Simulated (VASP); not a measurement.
A run of VASP 6.6.1 is set up as follows.

Contents of INCAR:

```
PREC = Accurate
ENCUT = 520
EDIFF = 1E-6
ISMEAR = -1
SIGMA = 0.01
LREAL = Auto
LASPH = True
NELM = 60
ALGO = Normal
ISIF = 2
LWAVE = False
LCHARG = False
GGA = PE
NBANDS = 162
```

File KPOINTS:

```
Automatic mesh
0
Gamma
  2 2 2
  0.5 0.5 0.5
```

POSCAR

```
CdGa15N15
1.0
    6.4372426918      0.0000000000      0.0000000000
   -3.2186213459      5.5748157015      0.0000000000
    0.0000000000      0.0000000000     10.4870679887
Ga N Cd
15 15 1
Direct
    0.3427382522      0.1704378135      0.2462929482
    0.1585771187      0.3367616365      0.5010164433
    0.3333226515      0.1673158669      0.7530282969
    0.1673616601      0.3369525051      0.9992609375
    0.3417231184      0.6699291189      0.2487886445
    0.1572502219      0.8165385619      0.5023724012
    0.3369283251      0.6680053882      0.7492884525
    0.1674454419      0.8364857131      0.9997056439
    0.8412081983      0.1662334449      0.2490875410
    0.8297201128      0.1676483999      0.7488783394
    0.6685714596      0.3375190764      0.9981153581
    0.8410393668      0.6726198662      0.2509950263
    0.6785395388      0.8379560821      0.4989733904
    0.8304798942      0.6636577590      0.7492955024
    0.6682652757      0.8370269903      0.9989403484
    0.1753116265      0.3373818898      0.1885349714
    0.3327589794      0.1691062381      0.9412702824
    0.1650755052      0.3329266333      0.6887767180
    0.3418533509      0.6694660458      0.4378722733
    0.1741579810      0.8368097057      0.1892587125
    0.3344376563      0.6699399259      0.9380750370
    0.1667904743      0.8346029097      0.6893864470
    0.8428446590      0.1616586609      0.4336830066
    0.6762020866      0.3375717574      0.1884758118
    0.8352692301      0.1698183787      0.9389372056
    0.6618652936      0.3324199661      0.6967702890
    0.8443014745      0.6831433126      0.4336333907
    0.6714362787      0.8349831483      0.1861718612
    0.8355373503      0.6709683948      0.9392919109
    0.6682776827      0.8348728930      0.6882756339
    0.5859092371      0.2910712505      0.4861296062
```

Potentials or basis: VASP PAW PBE potentials, release 64 (Ga_d, N, Cd).

Run with:

```sh
$ cat potpaw_PBE.64/Ga_d/POTCAR potpaw_PBE.64/N/POTCAR potpaw_PBE.64/Cd/POTCAR > POTCAR
$ mpirun -np 1 vasp_std > vasp.out
```

(1) Estimate the pressure.

(2) Predict the band gap on the k mesh.

(3) Predict the largest force.

## Answers

(1) 1.3 GPa.

(2) 2.29 eV.

(3) 0.255 eV/Å.

Caveat: the k points lie up to 0.56 Å⁻¹ apart.

Run time: the PBE single point behind this (31 atoms in its input) took 57 min of wall time on one MPI rank of Intel Xeon 8259CL. The host was shared with other jobs, which can slow a run.
